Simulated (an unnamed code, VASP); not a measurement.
One calculation of AlCu3, two programs

```
CELL_PARAMETERS angstrom
0.00000 2.88801 2.88801
2.88801 0.00000 2.88801
2.88801 2.88801 0.00000
ATOMIC_POSITIONS crystal
Cu 0.75000 0.75000 0.75000
Cu 0.25000 0.25000 0.25000
Cu 0.50000 0.50000 0.50000
Al 0.00000 0.00000 0.00000
```

Alike in both runs: task single point; functional PBEsol; k mesh 8 × 8 × 8; occupations fermi-dirac, width 0.05 eV; no spin polarisation.

```csv
,VASP,unnamed code
version,VASP 6.6.1,unnamed code
potentials or method,"VASP PAW PBE potentials, release 64 (Cu, Al), cutoff 520 eV","all-electron LAPW, scalar-relativistic"
```

|  | VASP | unnamed code | unnamed code less VASP |
| --- | --- | --- | --- |
| gap on the k mesh at the Fermi level (eV) | none | none | - |
| pressure (GPa) | -0.2 | -0.8 | -0.55 |

VASP's potentials were made for PBE, not for PBEsol. A gap of «none» marks a metal or a gap that the smearing closes. The unnamed code ran all-electron here, and VASP with PAW potentials.

Run times:

- unnamed code: 12 s of wall time on 2 threads of an Arm Neoverse V2, started by `dft run input.yaml --threads 2 --pin off --max-ram 8192MiB --backend cpu --events-out ev --progress --plain --runs-dir out`.

Each run was timed once on a host shared with other jobs, which can slow it. A run may also have computed things that aren't shown. The unnamed code was a development build. These times show the scale of the cost.
